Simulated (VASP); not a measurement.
# GaSi11N15 (a cell with a defect) (vacancy hop of N beside Ga) in VASP: notebook

The runs below take GaSi11N15 (a cell with a defect) (vacancy hop of N beside Ga) through single point, with PBE.

Program: VASP 6.6.1. These are calculated values, not measurements. Logs are shortened: lines on timing, memory, paths and dates and some standing lists are left out, and cuts for length are marked.

**1. The cell of the first run**

The cell holds a defect, 27 atoms: a = 7.663 Å, b = 7.663 Å, c = 5.852 Å, α = 90.00°, β = 90.00°, γ = 120.00°.

**2. Single point, PBE**

INCAR reads:

```
PREC     = Accurate       # precision mode
ENCUT    = 520            # plane-wave cutoff, eV
EDIFF    = 1E-6           # SCF threshold, eV
ISMEAR   = -1             # smearing method
SIGMA    = 0.01           # smearing width, eV
LREAL    = F              # projectors in reciprocal space
LASPH    = T              # aspherical terms in the spheres
NELM     = 120            # most SCF steps
ALGO     = Normal         # electronic algorithm
ISIF     = 2              # what is computed and relaxed
LWAVE    = F              # write WAVECAR
LCHARG   = F              # write CHGCAR
GGA      = PE             # functional
NBANDS   = 85             # bands
GGA_COMPAT= F
```

KPOINTS reads:

```
regular mesh
0
Gamma
  1 1 1
```

POSCAR reads:

```
GaSi11N15
1.0
    7.6633883300      0.0000000000      0.0000000000
   -3.8316941700      6.6366889800      0.0000000000
    0.0000000000      0.0000000000      5.8522780000
Si N Ga
11 15 1
Direct
    0.2258174476      0.8207429831      0.3757328055
    0.3948613599      0.2247879305      0.1234235349
    0.8184395827      0.5922247233      0.1234283468
    0.1799245303      0.4041771046      0.3718135358
    0.5914978581      0.7701049419      0.3732394536
    0.7731647823      0.1780682664      0.1234290839
    0.2258209347      0.8207426006      0.8711355645
    0.8219326178      0.5929693589      0.6234273178
    0.1799318161      0.4041845015      0.8750501058
    0.5914960096      0.7701017578      0.8736281485
    0.7755313226      0.1781781879      0.6234319889
    0.3323760585      0.6659010392      0.3708301849
    0.6614774647      0.3291299853      0.1234437790
    0.9585666237      0.6577924903      0.3751489037
    0.2841647820      0.9592895247      0.1234308382
    0.6788850537      0.7168478441      0.1234346623
    0.3371166322      0.3061679045      0.3658843552
    0.0337024740      0.3280475763      0.1234301917
    0.7013170515      0.0373865876      0.3766753799
    0.3323794481      0.6659068018      0.8760422778
    0.9585650573      0.6577946996      0.8717075662
    0.2888024849      0.9526118896      0.6234353939
    0.6722839898      0.7057697421      0.6234306870
    0.3371649542      0.3062182864      0.8809723640
    0.0344595592      0.3301893198      0.6234363626
    0.7013108413      0.0373851302      0.8701870540
    0.4441570878      0.2431246953      0.6234321552
```

Potentials or basis: VASP PAW PBE potentials, release 64 (Si, N, Ga_d).

Command:

```sh
> cat potpaw_PBE.64/Si/POTCAR potpaw_PBE.64/N/POTCAR potpaw_PBE.64/Ga_d/POTCAR > POTCAR
> mpirun -np 1 vasp_gam > vasp.out
```

OUTCAR:

```text
PREC = Accurate
   ENCUT = 520
   EDIFF = 1E-6
   ISMEAR = -1
   LREAL = F
   LASPH = T
   NELM = 120
   ISIF = 2
   GGA = PE

 ion  position               nearest neighbor table
   1  0.226  0.821  0.376-  22 1.69  15 1.74  12 1.74  14 1.79   7 2.90   7 2.95   5 3.02   4 3.03
                             8 3.05   2 3.07   3 3.09
   2  0.395  0.225  0.123-  24 1.70  17 1.70  15 1.77  13 1.78  27 2.94  27 2.94   9 3.00   4 3.00
                             3 3.05   7 3.07   1 3.07   6 3.09
   3  0.818  0.592  0.123-  21 1.74  14 1.74  16 1.75  13 1.76   8 2.93   8 2.93   6 3.02   2 3.05
                            10 3.06   5 3.06   7 3.09   1 3.09
   4  0.180  0.404  0.372-  17 1.71  12 1.74  18 1.75  25 1.76   9 2.91   9 2.95   5 2.99   2 3.00
                             1 3.03  11 3.07   6 3.07
   5  0.591  0.770  0.373-  12 1.73  16 1.74  23 1.75  19 1.78  10 2.92  10 2.93   4 2.99   1 3.02
                             3 3.06   6 3.08  11 3.08   8 3.08
   6  0.773  0.178  0.123-  18 1.74  13 1.75  26 1.75  19 1.75  11 2.93  11 2.93   3 3.02   4 3.07
                             9 3.07  10 3.08   5 3.08   2 3.09
   7  0.226  0.821  0.871-  22 1.69  15 1.74  20 1.74  21 1.79   1 2.90   1 2.95  10 3.02   9 3.03
                             8 3.05   2 3.07   3 3.09
   8  0.822  0.593  0.623-  14 1.71  21 1.71  23 1.75  27 2.79   3 2.93   3 2.93  11 3.02   1 3.05
                             7 3.05   5 3.08  10 3.08
   9  0.180  0.404  0.875-  24 1.71  20 1.74  18 1.75  25 1.76   4 2.91   4 2.95  10 2.99   2 3.00
[... 5 lines left out ...]
  12  0.332  0.666  0.371-   5 1.73   4 1.74   1 1.74
  13  0.661  0.329  0.123-   6 1.75   3 1.76   2 1.78
  14  0.959  0.658  0.375-   8 1.71   3 1.74   1 1.79
  15  0.284  0.959  0.123-   7 1.74   1 1.74   2 1.77
  16  0.679  0.717  0.123-   5 1.74  10 1.74   3 1.75
  17  0.337  0.306  0.366-   2 1.70   4 1.71  27 1.89
  18  0.034  0.328  0.123-   6 1.74   4 1.75   9 1.75
  19  0.701  0.037  0.377-  11 1.72   6 1.75   5 1.78
  20  0.332  0.666  0.876-  10 1.73   9 1.74   7 1.74
  21  0.959  0.658  0.872-   8 1.71   3 1.74   7 1.79
  22  0.289  0.953  0.623-   7 1.69   1 1.69  27 1.93
  23  0.672  0.706  0.623-   8 1.75   5 1.75  10 1.75
  24  0.337  0.306  0.881-   2 1.70   9 1.71  27 1.89
  25  0.034  0.330  0.623-  11 1.73   9 1.76   4 1.76
  26  0.701  0.037  0.870-  11 1.72   6 1.75  10 1.78
  27  0.444  0.243  0.623-  24 1.89  17 1.89  22 1.93   8 2.79  11 2.82   2 2.94   2 2.94

  LATTYP: Found a hexagonal cell.
 ALAT       =     7.6633883300
 C/A-ratio  =     0.7636671597

  Lattice vectors:

 A1 = (   7.6633883300,   0.0000000000,   0.0000000000)
 A2 = (  -3.8316941700,   6.6366889800,   0.0000000000)
 A3 = (   0.0000000000,   0.0000000000,   5.8522780000)

Analysis of symmetry for initial positions (statically):
[... 161 lines left out ...]
   PSTRESS=    0.0 pullay stress
   NELECT =     132.0000    total number of electrons
   NUPDOWN=      -1.0000    fix difference up-down
   EMIN   =  10.00;   EMAX   =-10.00  energy-range for DOS
   EFERMI =   0.00;   METHOD = LEGACY
   ISMEAR =    -1;   SIGMA  =   0.01  broadening in eV -4-tet -1-fermi 0-gaus
   EFERMI_NEDOS =   21; number of points for ismear=-14 and -15
   IALGO  =     38    algorithm
   IMIX   =      4    mixing-type and parameters
     AMIX     =   0.40;   BMIX     =  1.00
     AMIX_MAG =   1.60;   BMIX_MAG =  1.00
  volume/ion in A,a.u.               =      11.02        74.39
  Fermi-wavevector in a.u.,A,eV,Ry     =   1.248438  2.359206 21.206013  1.558598
  Thomas-Fermi vector in A             =   2.382525
   LORBIT       =      0    0 simple, 1 ext, 2 COOP (PROOUT), +10 PAW based schemes
   GGA     = PE    functional components
   LHFCALC =     F    Hartree Fock is set to
   AEXX    =    0.0000 exact exchange contribution
   IVDW    =     0    specifies the selected vdW correction
   LEPSILON=     F    determine dielectric tensor
   LRPA    =     F    only Hartree local field effects (RPA)
 non-spin polarized calculation
  energy-cutoff  :      520.00
  volume of cell :      297.64
 maximum number of plane-waves:      3980
 NGX is ok and might be reduce to    60
   NGX = 29   NGY = 29   NGZ = 21

 number of electron     131.9999992 magnetization

 Free energy of the ion-electron system (eV)
  ---------------------------------------------------
  ext. energy  EPLUGINS =         0.00000000
  ---------------------------------------------------
  free energy    TOTEN  =      -209.40741909 eV

  energy without entropy =     -209.40741909  energy(sigma->0) =     -209.40741909

 E-fermi :   6.4286     XC(G=0): -10.6419

 val. band max:        6.1542806935   @ k =   0.0000   0.0000   0.0000
 cond. band min:       8.8964663750   @ k =   0.0000   0.0000   0.0000
 fundamental gap:      2.7421856815
 Fermi energy:         6.4285736265

 k-point     1 :       0.0000    0.0000    0.0000
  band No.  band energies     occupation
      1     -11.6726      2.00000
      2     -10.4688      2.00000
      3     -10.2225      2.00000
      4      -9.6741      2.00000
      5      -9.5455      2.00000
      6      -9.4653      2.00000
[... 70 lines left out ...]
     77      11.6394      0.00000
     78      12.1175      0.00000
 [bands above 78 left out]

------------------------ aborting loop because EDIFF is reached ----------------------------------------

  FORCE on cell =-STRESS in cart. coord.  units (eV):
  Direction    XX          YY          ZZ          XY          YZ          ZX
  --------------------------------------------------------------------------------------
  -------------------------------------------------------------------------------------
  Total       -6.7825351     -5.9789632     20.5036461     -1.7162298      0.0005581      0.0004668
  in kB      -36.5094580    -32.1839406    110.3683202     -9.2382300      0.0030042      0.0025130
  external PRESSURE =      13.8916405 kB  Pullay stress =       0.0000000 kB

 VOLUME and BASIS-vectors are now :
 -----------------------------------------------------------------------------
  energy-cutoff  :      520.00
  volume of cell :      297.64
      direct lattice vectors                 reciprocal lattice vectors
     7.663388330  0.000000000  0.000000000     0.130490582  0.075338772  0.000000000
    -3.831694170  6.636688980  0.000000000     0.000000000  0.150677545  0.000000000
     0.000000000  0.000000000  5.852278000     0.000000000  0.000000000  0.170873632

 POSITION                                       TOTAL-FORCE (eV/Angst)
 -----------------------------------------------------------------------------------
     -1.41431      5.44702      2.19889        -0.008217     -0.005561     -0.001733
      2.16466      1.49185      0.72231         0.010737     -0.004854      0.001272
      4.00280      3.93041      0.72234         0.002185      0.011119      0.000190
     -0.16985      2.68240      2.17596        -0.005290      0.002442      0.004736
      1.58207      5.11095      2.18430         0.010249      0.004680      0.003207
      5.24276      1.18178      0.72234         0.001967     -0.008319      0.000394
[... 19 lines left out ...]
      5.23117      0.24811      5.09258        -0.001730      0.004078      0.008117
      2.47217      1.61354      3.64850        -0.022690     -0.005410     -0.001168
 -----------------------------------------------------------------------------------
    total drift:                                0.000050      0.000201     -0.000761

  FREE ENERGIE OF THE ION-ELECTRON SYSTEM (eV)
  ---------------------------------------------------
  free  energy   TOTEN  =      -209.4074190916 eV

  energy  without entropy=     -209.4074190916  energy(sigma->0) =     -209.40741909
```

stdout:

```text
POSCAR found type information on POSCAR SiN Ga
 POSCAR found :  3 types and      27 ions
 scaLAPACK will be used
 -----------------------------------------------------------------------------
|                                                                             |
|                                                                             |
|     You have a (more or less) 'large supercell' and for larger cells it     |
|     might be more efficient to use real-space projection operators.         |
|     Therefore, try LREAL= Auto in the INCAR file.                           |
|     Mind: For very accurate calculation, you might also keep the            |
|     reciprocal projection scheme (i.e. LREAL=.FALSE.).                      |
|                                                                             |
 -----------------------------------------------------------------------------

 LDA part: xc-table for (Slater+PW92), standard interpolation
 POSCAR, INCAR and KPOINTS ok, starting setup
 FFT: planning ... GRIDC
 FFT: planning ... GRID_SOFT
 FFT: planning ... GRID
 WAVECAR not read
 entering main loop
```

It took 50 s on 1 thread of Intel Xeon Platinum 8375C at 2.90GHz (Ice Lake), shared host; peak memory 0.42 GiB.

What came out:

- Free energy: -209.4074 eV
- Pressure: 1.4 GPa
- Largest force: 0.023 eV/Å
- Band gap on the k mesh: 2.74 eV

Forces in eV/Å, atoms in the order of the input:
```
Si  -0.008 -0.006 -0.002
Si   0.011 -0.005  0.001
Si   0.002  0.011  0.000
Si  -0.005  0.002  0.005
Si   0.010  0.005  0.003
Si   0.002 -0.008  0.000
Si  -0.009 -0.006  0.001
Si   0.001  0.017  0.000
Si  -0.006  0.002 -0.004
Si   0.011  0.005 -0.003
Si   0.013 -0.018  0.000
N   -0.010 -0.004  0.000
N   -0.003 -0.009  0.000
N    0.006  0.001 -0.008
N    0.002  0.005  0.000
N   -0.002 -0.004  0.000
N    0.005 -0.003 -0.004
N    0.005  0.002  0.000
N   -0.002  0.004 -0.008
N   -0.010 -0.005  0.000
N    0.006  0.000  0.009
N    0.005 -0.003  0.000
N   -0.012  0.009  0.000
N    0.004 -0.003  0.004
N    0.008  0.011  0.000
N   -0.002  0.004  0.008
Ga  -0.023 -0.005 -0.001
```

Levels at points of the mesh, in eV from the valence-band top:
```
           k point  band 63  band 64  band 65  band 66  band 67  band 68  band 69  band 70
(0.00, 0.00, 0.00)    -0.68    -0.47    -0.04     0.00     2.74     3.51     4.36     4.73
```

Caveat: the k points lie up to 1.07 Å⁻¹ apart.

**3. Single point, PBE**

INCAR reads:

```
ALGO = Normal
EDIFF = 1E-6
ENCUT = 520
GGA = PE
GGA_COMPAT = False
ISIF = 2
ISMEAR = -1
LASPH = True
LCHARG = False
LREAL = False
LWAVE = False
NBANDS = 85
NELM = 120
PREC = Accurate
SIGMA = 0.01
```

KPOINTS reads:

```
k-points
0
Gamma
  1 1 1
```

POSCAR reads:

```
GaSi11N15
1.0
    7.6633883300      0.0000000000      0.0000000000
   -3.8316941700      6.6366889800      0.0000000000
    0.0000000000      0.0000000000      5.8522780000
Si N Ga
11 15 1
Direct
    0.2279113663      0.8180783576      0.3722727741
    0.4006158285      0.2305528983      0.1244684185
    0.8219884889      0.5960777264      0.1244902800
    0.1731515565      0.4018843896      0.3722577964
    0.5967905752      0.7721353572      0.3754341973
    0.7668058730      0.1788064606      0.1244745975
    0.2278910464      0.8180295955      0.8767525979
    0.8212305200      0.5902847119      0.6244801567
    0.1731393433      0.4018468044      0.8766825543
    0.5967988536      0.7721367533      0.8735248229
    0.7786706228      0.1773855964      0.6244710980
    0.3338677902      0.6660599304      0.3794306850
    0.6618606369      0.3357972406      0.1244768924
    0.9662091110      0.6744695190      0.3770748063
    0.3059267169      0.9671864003      0.1244866431
    0.6714385432      0.7077073842      0.1244803518
    0.3158013958      0.2892687303      0.3626631059
    0.0272270174      0.3436864024      0.1244730425
    0.7038862091      0.0341521675      0.3745178301
    0.3338634927      0.6660338435      0.8695449646
    0.9662007726      0.6744555298      0.8718960084
    0.6823899835      1.3341078064      0.6244740522
    0.6696434206      0.7026198619      0.6244792039
    0.3157303924      0.2891644375      0.8862560739
    0.0387855733      0.3267959194      0.6244660430
    0.7038989741      0.0341543064      0.8744300207
    0.3978391772      0.2104778871      0.6244497397
```

Potentials or basis: VASP PAW PBE potentials, release 64 (Si, N, Ga_d).

Command:

```sh
> cat potpaw_PBE.64/Si/POTCAR potpaw_PBE.64/N/POTCAR potpaw_PBE.64/Ga_d/POTCAR > POTCAR
> mpirun -np 1 vasp_gam > vasp.out
```

Wall time 48 s (1 thread of Intel Xeon Platinum 8375C at 2.90GHz (Ice Lake), shared host); peak memory 0.42 GiB.

Results (log left out):

```
Free energy            : -209.6195 eV
Pressure               : 2.8 GPa
Largest force          : 0.028 eV/Å
Band gap on the k mesh : 2.86 eV
```

Forces on the atoms (eV/Å):
```
Si  -0.013 -0.009 -0.014
Si   0.003 -0.006  0.000
Si   0.001  0.010  0.000
Si  -0.005  0.001  0.011
Si   0.004 -0.006  0.000
Si   0.000 -0.002  0.000
Si  -0.013 -0.008  0.013
Si  -0.003  0.023  0.000
Si  -0.005  0.001 -0.010
Si   0.004 -0.006  0.000
Si   0.007 -0.006  0.000
N    0.015 -0.008 -0.001
N   -0.008 -0.005  0.000
N   -0.008 -0.003  0.010
N    0.004  0.026  0.000
N   -0.006  0.001  0.000
N    0.009 -0.011  0.003
N    0.006  0.001  0.000
N    0.001  0.005  0.006
N    0.016 -0.009  0.001
N   -0.008 -0.003 -0.009
N   -0.004 -0.015  0.000
N    0.005 -0.001  0.000
N    0.009 -0.010 -0.003
N    0.001  0.007  0.000
N    0.000  0.005 -0.006
Ga  -0.011  0.026  0.000
```

Stress tensor (GPa, compression positive):
```
 0.32 -0.43  0.00
-0.43 -3.71  0.00
 0.00  0.00 11.74
```

Levels at points of the mesh, in eV from the valence-band top:
```
           k point  band 64  band 65  band 66  band 67  band 68  band 69
(0.00, 0.00, 0.00)    -0.66    -0.52     0.00     2.86     3.15     4.17
```

Caveat: the k points lie up to 1.07 Å⁻¹ apart.

**4. Single point, PBE**

INCAR reads:

```
ALGO = Normal
EDIFF = 1E-6
ENCUT = 520
GGA = PE
GGA_COMPAT = F
ISIF = 2
ISMEAR = -1
LASPH = T
LCHARG = F
LREAL = F
LWAVE = F
NBANDS = 85
NELM = 120
PREC = Accurate
SIGMA = 0.01
```

KPOINTS is that of step 3.

POSCAR reads:

```
GaSi11N15
1.0
    7.6633883300      0.0000000000      0.0000000000
   -3.8316941700      6.6366889800      0.0000000000
    0.0000000000      0.0000000000      5.8522780000
Si N Ga
11 15 1
Direct
    0.2258174948      0.8207429965      0.3757328343
    0.3948613478      0.2247879936      0.1234235626
    0.8184395178      0.5922246789      0.1234283470
    0.1799246167      0.4041771444      0.3718135058
    0.5914978377      0.7701049447      0.3732394462
    0.7731648268      0.1780683114      0.1234290305
    0.2258209226      0.8207425444      0.8711354792
    0.8219326547      0.5929693273      0.6234273218
    0.1799318315      0.4041845276      0.8750501941
    0.5914959946      0.7701017805      0.8736281838
    0.7755312589      0.1781781553      0.6234319354
    0.3323760938      0.6659010258      0.3708301280
    0.6614774076      0.3291299331      0.1234437257
    0.9585666594      0.6577924645      0.3751489591
    0.2841647663      0.9592894920      0.1234309102
    0.6788850275      0.7168478159      0.1234346694
    0.3371166346      0.3061678807      0.3658843616
    0.0337024731      0.3280476163      0.1234302267
    0.7013170479      0.0373865644      0.3766753732
    0.3323794787      0.6659067516      0.8760422864
    0.9585650492      0.6577947246      0.8717075641
    0.2888024757      0.9526119152      0.6234353529
    0.6722839074      0.7057697014      0.6234307393
    0.3371649699      0.3062183577      0.8809723325
    0.0344595085      0.3301893469      0.6234363781
    0.7013108140      0.0373850576      0.8701871305
    0.4441571194      0.2431246974      0.6234321063
```

Command:

```sh
> cat potpaw_PBE.64/Si/POTCAR potpaw_PBE.64/N/POTCAR potpaw_PBE.64/Ga_d/POTCAR > POTCAR
> mpirun -np 1 vasp_gam > vasp.out
```

Wall time 44 s (1 thread of Intel Xeon Platinum 8375C at 2.90GHz (Ice Lake), shared host); peak memory 0.42 GiB.

It converged, with:

```
Free energy            : -209.4074 eV
Pressure               : 1.4 GPa
Largest force          : 0.023 eV/Å
Band gap on the k mesh : 2.74 eV
```

Forces on the atoms (eV/Å):
```
Si  -0.008 -0.006 -0.002
Si   0.011 -0.005  0.001
Si   0.002  0.011  0.000
Si  -0.005  0.002  0.005
Si   0.010  0.005  0.003
Si   0.002 -0.008  0.000
Si  -0.009 -0.006  0.001
Si   0.001  0.017  0.000
Si  -0.006  0.002 -0.004
Si   0.011  0.005 -0.003
Si   0.013 -0.018  0.000
N   -0.010 -0.004  0.000
N   -0.003 -0.009  0.000
N    0.006  0.001 -0.008
N    0.002  0.005  0.000
N   -0.002 -0.004  0.000
N    0.005 -0.003 -0.004
N    0.005  0.002  0.000
N   -0.002  0.004 -0.008
N   -0.010 -0.005  0.000
N    0.006  0.000  0.009
N    0.005 -0.003  0.000
N   -0.012  0.009  0.000
N    0.004 -0.003  0.004
N    0.008  0.011  0.000
N   -0.002  0.004  0.008
Ga  -0.023 -0.005 -0.001
```

Stress tensor (GPa, compression positive):
```
-3.65 -0.92  0.00
-0.92 -3.22  0.00
 0.00  0.00 11.04
```

Levels at points of the mesh, in eV from the valence-band top:
| k point | band 64 | band 65 | band 66 | band 67 | band 68 | band 69 |
| --- | --- | --- | --- | --- | --- | --- |
| (0.00, 0.00, 0.00) | -0.47 | -0.04 | 0.00 | 2.74 | 3.51 | 4.36 |

Caveat: the k points lie up to 1.07 Å⁻¹ apart.

(Part 1 of 2 ends here.)
